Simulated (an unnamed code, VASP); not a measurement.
**One calculation of TiO2, two programs**

File INCAR:

```
PREC = Accurate
ENCUT = 520
EDIFF = 1E-7
ISMEAR = 0
SIGMA = 0.05
LREAL = F
LASPH = T
NELM = 150
ALGO = Normal
ISIF = 2
LWAVE = F
LCHARG = F
LMAXMIX = 4
LDAU = T
LDAUTYPE = 2
LDAUL = 2 -1
LDAUU = 4 0
LDAUJ = 0 0
LDAUPRINT = 1
GGA = PE
NBANDS = 33
```

The input KPOINTS:

```
Automatic mesh
0
Gamma
  6 6 6
```

File POSCAR:

```
TiO2
1.0
    2.7556872760     -2.7557638530     -0.0205630457
    2.7556872760      2.7557638530     -0.0205630457
   -2.7183033669      0.0000000000      5.0124994207
Ti O
2 4
Direct
    0.1250069486      0.8749930514      0.2500000000
    0.8749930514      0.1250069486      0.7500000000
    0.3148847788      0.0649080541      0.6297792795
    0.6851152212      0.9350919459      0.3702207205
    0.9350919459      0.6851152212      0.8702207205
    0.0649080541      0.3148847788      0.1297792795
```

Input for the unnamed code:

```yaml
crystal:
  lattice:
    - [2.755687276, -2.755763853, -0.0205630457]
    - [2.755687276, 2.755763853, -0.0205630457]
    - [-2.7183033669, 0.0, 5.0124994207]
  atoms:
    - { symbol: Ti, position: [0.1250069486, 0.8749930514, 0.25] }
    - { symbol: Ti, position: [0.8749930514, 0.1250069486, 0.75] }
    - { symbol: O, position: [0.3148847788, 0.0649080541, 0.6297792795] }
    - { symbol: O, position: [0.6851152212, 0.9350919459, 0.3702207205] }
    - { symbol: O, position: [0.9350919459, 0.6851152212, 0.8702207205] }
    - { symbol: O, position: [0.0649080541, 0.3148847788, 0.1297792795] }
basis:
  ecutwfc: 520.0
kpoints:
  mp_grid: { grid: [6, 6, 6] }
hamiltonian:
  xc: pbe
  pseudopotentials: { kind: paw, paw: { folder: soft_1 } }
  hubbard: { sites: [{ species: Ti, l: d, u_eff: 4.0 }] }
scf:
  occupations: { method: gaussian, width: 0.05 }
output:
  forces: true
  stress: true
  eigenvalues: true
  write_density: true
  write_potential: true
  elf: true
  volumetric_format: npy
```

Alike in both runs: task single point; functional PBE; k mesh 6 × 6 × 6; occupations gaussian, width 0.05 eV; no spin polarisation; Hubbard terms Ti d U = 4.0 eV.

|  | VASP | unnamed code |
| --- | --- | --- |
| version | VASP 6.6.1 | unnamed code |
| potentials or method | VASP PAW PBE potentials, release 64 (Ti_sv, O) | scalar-relativistic, plane waves, PAW |
| plane-wave cutoff (eV) | 520 | 520 |
| valence electrons in the cell | 48 | 48 |

|  | VASP | unnamed code | unnamed code less VASP |
| --- | --- | --- | --- |
| gap on the k mesh at the Fermi level (eV) | 2.64 | 2.68 | +0.036 |
| least direct gap on the mesh (eV) | 2.84 | 2.86 | +0.017 |
| pressure (GPa) | 3.0 | -0.7 | -3.62 |
| traceless stress, the component that is largest in VASP (GPa) | 15.07 | 13.67 | -1.401 |
| rms of the force components (eV/Å) | 1.251 | 1.124 | -0.1270 |

The programs project onto different local orbitals, so the same U acts differently, and such runs can settle in different states. Atom by atom the forces differ by 0.127 eV/Å (rms over components).

How long it took:

|  | unnamed code | VASP |
| --- | --- | --- |
| wall time | 9.6 s | not given |
| run on | 4 threads | 1 core |
| processor | Arm Neoverse N1 | AMD EPYC 9R45 (Zen 5) |
| launch command | `dft run input.yaml --threads 4 --pin off --max-ram 8192MiB --backend cpu --events-out ev --progress --plain --runs-dir out` | `mpirun -np 1 vasp_std > vasp.out` |

Each run was timed once on a shared host, so it is rough. A time includes anything else that the run computed. The unnamed code was a development build.
